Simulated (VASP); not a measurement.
## Si (a cell with a defect): single point with PBE+D3(BJ)

The system is Si (a cell with a defect).

```xyz
17
Lattice="0.0000 5.4300 5.4300 5.4300 0.0000 5.4300 5.4300 5.4300 0.0000" Properties=species:S:1:pos:R:3 pbc="T T T"
Si   -0.0573    0.0555   -0.0369
Si    1.4589    1.5237    1.2555
Si    2.9582    2.4696   -0.2438
Si    3.9051    3.9686    1.2552
Si    2.7513    0.0557    2.7720
Si    3.9489    1.4798    4.1957
Si    5.3733    2.6764    2.7712
Si    6.8891    3.9687    4.2396
Si    0.0612    2.7782    2.6535
Si    1.3077    4.1228    4.0903
Si    2.6538    5.3685    2.6542
Si    4.3498    6.5117    3.7955
Si    2.5926    2.8365    5.5522
Si    4.0542    4.1228    6.8374
Si    5.4907    5.3683    5.4916
Si    6.7376    6.8037    6.8375
Si    5.9202    4.9383    2.2244
```

```
Program             : VASP 6.6.1
Task                : single point
Functional          : PBE
Dispersion          : D3(BJ)
Potentials or basis : VASP PAW PBE potentials, release 64 (Si)
Cutoff              : 400 eV
k mesh              : 2 × 2 × 2
Occupations         : gaussian, width 0.02 eV
Spin                : no spin polarisation
```

```json
{
  "Pressure": "1.6 GPa",
  "Largest force": "0.040 eV/Å",
  "Band gap on the k mesh": "0.03 eV",
  "Dispersion energy per atom": "-0.332 eV"
}
```

Forces on the atoms (eV/Å):
```
Si  -0.002  0.003  0.008
Si   0.010 -0.005 -0.010
Si   0.004 -0.002 -0.003
Si   0.006 -0.008 -0.009
Si  -0.008  0.003  0.002
Si  -0.005  0.006  0.005
Si  -0.003  0.009  0.004
Si   0.010 -0.008 -0.006
Si   0.012  0.000 -0.012
Si  -0.017  0.017  0.000
Si  -0.004 -0.011 -0.012
Si  -0.013  0.005  0.011
Si   0.023 -0.023 -0.023
Si   0.000  0.016  0.017
Si   0.012 -0.010  0.003
Si  -0.017  0.000  0.017
Si  -0.007  0.007  0.007
```

Stress tensor (GPa, compression positive):
```
 1.64  0.34  0.34
 0.34  1.64 -0.34
 0.34 -0.34  1.64
```

Levels at points of the mesh, in eV from the valence-band top:
| k point | band 31 | band 32 | band 33 | band 34 | band 35 | band 36 | band 37 | band 38 |
| --- | --- | --- | --- | --- | --- | --- | --- | --- |
| (0.00, 0.00, 0.00) | -1.14 | -0.64 | -0.64 | -0.42 | 0.03 | 0.03 | 0.34 | 0.34 |
| (0.50, 0.00, 0.00) | -1.34 | -1.23 | -1.23 | -0.13 | 0.47 | 0.47 | 1.27 | 1.27 |
| (0.00, 0.50, 0.00) | -1.33 | -1.29 | -0.80 | -0.15 | 0.29 | 0.74 | 1.00 | 1.15 |
| (0.00, 0.00, 0.50) | -1.33 | -1.29 | -0.80 | -0.15 | 0.29 | 0.73 | 1.00 | 1.15 |
| (0.50, 0.50, 0.50) | -1.33 | -1.29 | -0.80 | -0.15 | 0.29 | 0.74 | 1.00 | 1.15 |
| (0.50, 0.50, 0.00) | -1.83 | -1.66 | -0.61 | 0.00 | 0.50 | 1.42 | 1.55 | 1.65 |
| (0.00, 0.50, 0.50) | -1.83 | -1.66 | -0.61 | 0.00 | 0.50 | 1.42 | 1.55 | 1.65 |
| (0.50, 0.00, 0.50) | -1.83 | -1.66 | -0.61 | 0.00 | 0.50 | 1.42 | 1.55 | 1.65 |

Wall time 98 s on 1 thread of Intel(R) Xeon(R) Processor (Emerald Rapids), with other jobs on the host, peak memory 0.35 GiB.

Caveat: the k points lie up to 0.50 Å⁻¹ apart.
